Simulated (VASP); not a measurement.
# PbSe (Fm-3m) in VASP: notebook

PbSe is run at these levels: r2SCAN; tasks: single point.

Program: VASP 6.6.1. These are calculated values, not measurements. Logs are shortened: lines on timing, memory, paths and dates and some standing lists are left out, and cuts for length are marked.

## 1. The cell of the first run

It takes space group Fm-3m (No. 225, cubic). Conventional cell: a = 6.267 Å, b = 6.267 Å, c = 6.267 Å, α = 90.00°, β = 90.00°, γ = 90.00°. Within 4.1 Å of Pb (site symmetry m-3m) lie 6 Se at 3.13 Å. Within 4.1 Å of Se (site symmetry m-3m) lie 6 Pb at 3.13 Å.

## 2. Single point, r2SCAN

Input file POSCAR:

```
PbSe
1.0
    3.1336414888      3.1336414888      0.0000000000
   -3.1336414888      3.1336414888      0.0000000000
    0.0000000000      3.1336414888      3.1336414888
Pb Se
1 1
Direct
    0.0000000000      0.0000000000      0.0000000000
    0.5000000000      0.5000000000      0.0000000000
```

Input file INCAR.step1:

```
SYSTEM = PbSe
PREC     = Accurate       ! precision mode
ENCUT    = 550            ! plane-wave cutoff, eV
ISMEAR   = 0              ! smearing method
SIGMA    = 0.01           ! smearing width, eV
LREAL    = .False.        ! projectors in reciprocal space
LASPH    = .True.         ! aspherical terms in the spheres
NELM     = 120            ! most SCF steps
NBANDS   = 17             ! bands
GGA      = PE             ! functional
ALGO     = Normal         ! electronic algorithm
EDIFF    = 1E-5           ! SCF threshold, eV
LWAVE    = .True.         ! write WAVECAR
LCHARG   = .False.        ! write CHGCAR
GGA_COMPAT= .False.
```

Input file INCAR.step2:

```
SYSTEM = PbSe
PREC     = Accurate       ! precision mode
ENCUT    = 550            ! plane-wave cutoff, eV
EDIFF    = 1E-6           ! SCF threshold, eV
ISMEAR   = 0              ! smearing method
SIGMA    = 0.01           ! smearing width, eV
LREAL    = .False.        ! projectors in reciprocal space
LASPH    = .True.         ! aspherical terms in the spheres
NELM     = 120            ! most SCF steps
ALGO     = Normal         ! electronic algorithm
ISIF     = 2              ! what is computed and relaxed
LWAVE    = .False.        ! write WAVECAR
LCHARG   = .True.         ! write CHGCAR
METAGGA  = R2SCAN         ! meta-GGA
LMIXTAU  = .True.       
LELF     = .True.         ! ELF
LVHAR    = .True.       
NBANDS   = 17             ! bands
ISTART   = 1            
GGA_COMPAT= .False.
```

Input file KPOINTS:

```
regular mesh
0
Gamma
  6 6 6
  0 0 0
```

Potentials or basis: VASP PAW PBE potentials, release 64 (Pb_d, Se).

Started as:

```
cat potpaw_PBE.64/Pb_d/POTCAR potpaw_PBE.64/Se/POTCAR > POTCAR
cp INCAR.step1 INCAR
mpirun -np 1 vasp_std > vasp.out
cp INCAR.step2 INCAR
mpirun -np 1 vasp_std > vasp.out
```

OUTCAR:

```text
SYSTEM = PbSe
   PREC = Accurate
   ENCUT = 550
   EDIFF = 1E-6
   ISMEAR = 0
   LREAL = .False.
   LASPH = .True.
   NELM = 120
   ISIF = 2
   METAGGA = R2SCAN
   ISTART = 1

 ion  position               nearest neighbor table
   1  0.000  0.000  0.000-   2 3.13   2 3.13   2 3.13   2 3.13   2 3.13   2 3.13
   2  0.500  0.500  0.000-   1 3.13   1 3.13   1 3.13   1 3.13   1 3.13   1 3.13

  LATTYP: Found a face centered cubic cell.
 ALAT       =     6.2672829776

  Lattice vectors:

 A1 = (   0.0000000000,   3.1336414888,   3.1336414888)
 A2 = (   3.1336414888,   0.0000000000,   3.1336414888)
 A3 = (   3.1336414888,   3.1336414888,   0.0000000000)

Analysis of symmetry for initial positions (statically):
=====================================================================
 Subroutine PRICEL returns:
 Original cell was already a primitive cell.

 Routine SETGRP: Setting up the symmetry group for a
 face centered cubic supercell.

 Subroutine GETGRP returns: Found 48 space group operations
 (whereof 48 operations were pure point group operations)
 out of a pool of 48 trial point group operations.

The static configuration has the point symmetry O_h .

Analysis of symmetry for dynamics (positions and initial velocities):
=====================================================================
 Subroutine PRICEL returns:
 Original cell was already a primitive cell.

 Routine SETGRP: Setting up the symmetry group for a
 face centered cubic supercell.

 Subroutine GETGRP returns: Found 48 space group operations
 (whereof 48 operations were pure point group operations)
 out of a pool of 48 trial point group operations.

The dynamic configuration has the point symmetry O_h .

 Subroutine INISYM returns: Found 48 space group operations
 (whereof 48 operations are pure point group operations),
 and found     1 'primitive' translations

----------------------------------------------------------------------------------------

                                     Primitive cell

  volume of cell :      61.5429

  direct lattice vectors                    reciprocal lattice vectors
     3.133641489  3.133641489  0.000000000     0.159558776  0.159558776 -0.159558776
    -3.133641489  3.133641489  0.000000000    -0.159558776  0.159558776 -0.159558776
     0.000000000  3.133641489  3.133641489     0.000000000  0.000000000  0.319117552

  length of vectors
     4.431638293  4.431638293  4.431638293     0.276363907  0.276363907  0.319117552

  position of ions in fractional coordinates (direct lattice)
     0.000000000  0.000000000  0.000000000
     0.500000000  0.500000000  0.000000000

  ion indices of the primitive-cell ions
   primitive index   ion index
                 1           1
                 2           2

----------------------------------------------------------------------------------------

 KPOINTS: regular mesh

Automatic generation of k-mesh.
 Grid dimensions read from file:
 generate k-points for:    6    6    6

 Generating k-lattice:

  Cartesian coordinates                     Fractional coordinates (reciprocal lattice)
     0.026593129  0.026593129 -0.026593129     0.166666667  0.000000000  0.000000000
    -0.026593129  0.026593129 -0.026593129     0.000000000  0.166666667  0.000000000
     0.000000000  0.000000000  0.053186259     0.000000000  0.000000000  0.166666667

  Length of vectors
     0.046060651  0.046060651  0.053186259

  Shift w.r.t. Gamma in fractional coordinates (k-lattice)
     0.000000000  0.000000000  0.000000000

 Subroutine IBZKPT returns following result:
 ===========================================

 Found     16 irreducible k-points:

 Following reciprocal coordinates:
            Coordinates               Weight
  0.000000  0.000000  0.000000      1.000000
  0.166667  0.000000  0.000000      8.000000
  0.333333  0.000000  0.000000      8.000000
  0.500000  0.000000  0.000000      4.000000
  0.166667  0.166667  0.000000     12.000000
  0.333333  0.166667  0.000000     24.000000
[... 8 lines left out ...]
  0.500000  0.333333  0.166667     24.000000
  0.500000  0.500000  0.166667     12.000000
   k-points           NKPTS =     16   k-points in BZ     NKDIM =     16   number of bands    NBANDS=     17
   number of dos      NEDOS =    301   number of ions     NIONS =      2
   total plane-waves  NPLWV =  46656
   dimension x,y,z NGX =    36 NGY =   36 NGZ =   36
   dimension x,y,z NGXF=    72 NGYF=   72 NGZF=   72
   ions per type =               1   1
   NGX,Y,Z   is equivalent  to a cutoff of  13.50, 13.50, 13.50 a.u.
   NGXF,Y,Z  is equivalent  to a cutoff of  27.01, 27.01, 27.01 a.u.
 SYSTEM =  PbSe
   PREC   = accura    normal or accurate (medium, high low for compatibility)
   ISTART =      1    job   : 0-new  1-cont  2-samecut
   ICHARG =      0    charge: 1-file 2-atom 10-const
   ISPIN  =      1    spin polarized calculation?
   LNONCOLLINEAR =      F non collinear calculations
   LSORBIT =      F    spin-orbit coupling
   LASPH  =      T    aspherical Exc in radial PAW
   ENCUT  =  550.0 eV  40.42 Ry    6.36 a.u.   8.47  8.47  8.47*2*pi/ulx,y,z
   NELM   =    120;   NELMIN=  2; NELMDL=  0     # of ELM steps
   EDIFF  = 0.1E-05   stopping-criterion for ELM
   LREAL  =      F    real-space projection
[... 7 lines left out ...]
   TEBEG  =    0.0;   TEEND  =   0.0 temperature during run
   PSTRESS=    0.0 pullay stress
   NELECT =      20.0000    total number of electrons
   NUPDOWN=      -1.0000    fix difference up-down
   EMIN   =  10.00;   EMAX   =-10.00  energy-range for DOS
   EFERMI =   0.00;   METHOD = LEGACY
   ISMEAR =     0;   SIGMA  =   0.01  broadening in eV -4-tet -1-fermi 0-gaus
   EFERMI_NEDOS =   21; number of points for ismear=-14 and -15
   IALGO  =     38    algorithm
   IMIX   =      4    mixing-type and parameters
     AMIX     =   0.40;   BMIX     =  1.00
     AMIX_MAG =   1.60;   BMIX_MAG =  1.00
  volume/ion in A,a.u.               =      30.77       207.66
  Fermi-wavevector in a.u.,A,eV,Ry     =   1.125535  2.126952 17.236244  1.266828
  Thomas-Fermi vector in A             =   2.262212
   LORBIT       =      0    0 simple, 1 ext, 2 COOP (PROOUT), +10 PAW based schemes
   METAGGA = R2SCAN    functional components
   LHFCALC =     F    Hartree Fock is set to
   AEXX    =    0.0000 exact exchange contribution
   IVDW    =     0    specifies the selected vdW correction
   LEPSILON=     F    determine dielectric tensor
   LRPA    =     F    only Hartree local field effects (RPA)
 non-spin polarized calculation
 Gauss-broadening in eV      SIGMA  =   0.01
  energy-cutoff  :      550.00
  volume of cell :       61.54
 maximum number of plane-waves:      1820
 NGX is ok and might be reduce to    36

 number of electron      19.9999999 magnetization

 Free energy of the ion-electron system (eV)
  ---------------------------------------------------
  ext. energy  EPLUGINS =         0.00000000
  ---------------------------------------------------
  free energy    TOTEN  =       -71.92463699 eV

  energy without entropy =      -71.92463699  energy(sigma->0) =      -71.92463699

 E-fermi :   4.0673     XC(G=0):  -9.7223

 val. band max:        4.0045688281   @ k =   0.5000   0.0000   0.0000
 cond. band min:       4.8047934725   @ k =   0.5000   0.0000   0.0000
 fundamental gap:      0.8002246444
 Fermi energy:         4.0673336315

 k-point     1 :       0.0000    0.0000    0.0000
  band No.  band energies     occupation
      1     -13.3061      2.00000
      2     -13.3061      2.00000
      3     -13.3061      2.00000
      4     -13.2991      2.00000
      5     -13.2991      2.00000
      6      -9.4924      2.00000
[... 9 lines left out ...]
     16      11.1676      0.00000
     17      12.5637      0.00000

 k-point     2 :       0.1667    0.0000    0.0000
  band No.  band energies     occupation
      1     -13.3060      2.00000
      2     -13.3060      2.00000
      3     -13.3052      2.00000
      4     -13.2978      2.00000
      5     -13.2978      2.00000
      6      -9.3045      2.00000
[... 9 lines left out ...]
     16      11.7286      0.00000
     17      14.2182      0.00000

 k-point     3 :       0.3333    0.0000    0.0000
  band No.  band energies     occupation
      1     -13.3147      2.00000
      2     -13.3147      2.00000
      3     -13.3037      2.00000
      4     -13.2862      2.00000
      5     -13.2862      2.00000
      6      -8.8485      2.00000
[... 9 lines left out ...]
     16      13.1744      0.00000
     17      16.0605      0.00000

 k-point     4 :       0.5000    0.0000    0.0000
  band No.  band energies     occupation
      1     -13.3193      2.00000
      2     -13.3193      2.00000
      3     -13.3030      2.00000
      4     -13.2801      2.00000
      5     -13.2801      2.00000
      6      -8.5541      2.00000
[... 9 lines left out ...]
     16      14.7848      0.00000
     17      14.7848      0.00000

 k-point     5 :       0.1667    0.1667    0.0000
  band No.  band energies     occupation
      1     -13.3114      2.00000
      2     -13.3094      2.00000
      3     -13.3038      2.00000
      4     -13.2972      2.00000
      5     -13.2891      2.00000
      6      -9.0205      2.00000
[... 9 lines left out ...]
     16      13.4502      0.00000
     17      14.0500      0.00000

 k-point     6 :       0.3333    0.1667    0.0000
  band No.  band energies     occupation
      1     -13.3261      2.00000
      2     -13.3132      2.00000
      3     -13.2995      2.00000
      4     -13.2862      2.00000
      5     -13.2860      2.00000
      6      -8.5855      2.00000
[... 9 lines left out ...]
     16      14.1771      0.00000
     17      15.5785      0.00000
[... 121 lines left out ...]
 k-point    13 :       0.5000    0.5000    0.0000
  band No.  band energies     occupation
      1     -13.3945      2.00000
      2     -13.3190      2.00000
      3     -13.2847      2.00000
      4     -13.2726      2.00000
      5     -13.2726      2.00000
      6      -8.2562      2.00000
[... 9 lines left out ...]
     16      15.9340      0.00000
     17      17.1836      0.00000

 k-point    14 :       0.3333    0.3333    0.1667
  band No.  band energies     occupation
      1     -13.3478      2.00000
      2     -13.3059      2.00000
      3     -13.3024      2.00000
      4     -13.2840      2.00000
      5     -13.2817      2.00000
      6      -8.5148      2.00000
[... 9 lines left out ...]
     16      14.8084      0.00000
     17      15.1117      0.00000

 k-point    15 :       0.5000    0.3333    0.1667
  band No.  band energies     occupation
      1     -13.3545      2.00000
      2     -13.3052      2.00000
      3     -13.2952      2.00000
      4     -13.2935      2.00000
      5     -13.2767      2.00000
      6      -8.3132      2.00000
[... 9 lines left out ...]
     16      15.9548      0.00000
     17      16.0323      0.00000

 k-point    16 :       0.5000    0.5000    0.1667
  band No.  band energies     occupation
      1     -13.3751      2.00000
      2     -13.3079      2.00000
      3     -13.2950      2.00000
      4     -13.2847      2.00000
      5     -13.2726      2.00000
      6      -8.2352      2.00000
[... 9 lines left out ...]
     16      16.0777      0.00000
     17      17.2090      0.00000

------------------------ aborting loop because EDIFF is reached ----------------------------------------

  FORCE on cell =-STRESS in cart. coord.  units (eV):
  Direction    XX          YY          ZZ          XY          YZ          ZX
  --------------------------------------------------------------------------------------
  -------------------------------------------------------------------------------------
  Total       -0.7845384     -0.7845384     -0.7845384      0.0000000      0.0000000      0.0000000
  in kB      -20.4242865    -20.4242865    -20.4242865      0.0000000      0.0000000      0.0000000
  external PRESSURE =     -20.4242865 kB  Pullay stress =       0.0000000 kB

 VOLUME and BASIS-vectors are now :
 -----------------------------------------------------------------------------
  energy-cutoff  :      550.00
  volume of cell :       61.54
      direct lattice vectors                 reciprocal lattice vectors
     3.133641489  3.133641489  0.000000000     0.159558776  0.159558776 -0.159558776
    -3.133641489  3.133641489  0.000000000    -0.159558776  0.159558776 -0.159558776
     0.000000000  3.133641489  3.133641489     0.000000000  0.000000000  0.319117552

 POSITION                                       TOTAL-FORCE (eV/Angst)
 -----------------------------------------------------------------------------------
      0.00000      0.00000      0.00000         0.000000     -0.000000      0.000000
      0.00000      3.13364      0.00000        -0.000000      0.000000      0.000000
 -----------------------------------------------------------------------------------
    total drift:                                0.000000      0.000000     -0.000000

  FREE ENERGIE OF THE ION-ELECTRON SYSTEM (eV)
  ---------------------------------------------------
  free  energy   TOTEN  =       -71.9246369858 eV

  energy  without entropy=      -71.9246369858  energy(sigma->0) =      -71.92463699
```

Run time: 1.7 min. Hardware: 1 thread of Intel Xeon (Emerald Rapids), shared host; peak memory 0.22 GiB.

Results:

* Free energy: -71.9246 eV
* Pressure: -2.0 GPa
* Band gap on the k mesh: 0.80 eV

Caveat: the PAW data sets were made with another functional, which shifts forces and pressure a little; spin-orbit coupling is left out, which moves the levels of the heavy elements.

## 3. Single point, r2SCAN

This run uses another cell than the first one, of 25.55 Å³/atom.

Input file POSCAR:

```
PbSe
1.0
    2.9454004341      2.9454004341      0.0000000000
   -2.9454004341      2.9454004341      0.0000000000
    0.0000000000      2.9454004341      2.9454004341
Pb Se
1 1
Direct
    0.0000000000      0.0000000000      0.0000000000
    0.5000000000      0.5000000000      0.0000000000
```

Input file INCAR.step1:

```
SYSTEM = PbSe
PREC = Accurate
ENCUT = 550
ISMEAR = 0
SIGMA = 0.01
LREAL = .FALSE.
LASPH = .TRUE.
NELM = 120
NBANDS = 17
GGA = PE
ALGO = Normal
EDIFF = 1E-5
LWAVE = .TRUE.
LCHARG = .FALSE.
GGA_COMPAT = .FALSE.
```

Input file INCAR.step2:

```
SYSTEM = PbSe
PREC = Accurate
ENCUT = 550
EDIFF = 1E-6
ISMEAR = 0
SIGMA = 0.01
LREAL = .FALSE.
LASPH = .TRUE.
NELM = 120
ALGO = Normal
ISIF = 2
LWAVE = .FALSE.
LCHARG = .TRUE.
METAGGA = R2SCAN
LMIXTAU = .TRUE.
LELF = .TRUE.
LVHAR = .TRUE.
NBANDS = 17
ISTART = 1
GGA_COMPAT = .FALSE.
```

Input file KPOINTS:

```
Automatic mesh
0
G
  6 6 6
  0 0 0
```

Potentials or basis: VASP PAW PBE potentials, release 64 (Pb_d, Se).

Started as:

```
cat potpaw_PBE.64/Pb_d/POTCAR potpaw_PBE.64/Se/POTCAR > POTCAR
cp INCAR.step1 INCAR
mpirun -np 1 vasp_std > vasp.out
cp INCAR.step2 INCAR
mpirun -np 1 vasp_std > vasp.out
```

It took 92 s on 1 thread of Intel Xeon 8481C, shared host; peak memory 0.19 GiB.

Results (log left out):

```
Free energy            : -71.7231 eV
Pressure               : 10.1 GPa
Band gap on the k mesh : 0.11 eV
```

Levels at points of the mesh, in eV from the valence-band top:
```csv
k point,band 8,band 9,band 10,band 11,band 12,band 13
"(0.00, 0.00, 0.00)",-2.79,-2.79,-2.79,5.13,5.13,5.13
"(0.50, 0.00, 0.00)",-2.26,-2.26,0.00,0.11,1.44,1.44
"(0.50, 0.50, 0.00)",-6.39,-4.37,-4.37,3.33,6.30,6.30
```

Caveat: the cell stands under pressure; the PAW data sets were made with another functional, which shifts forces and pressure a little; spin-orbit coupling is left out, which moves the levels of the heavy elements.
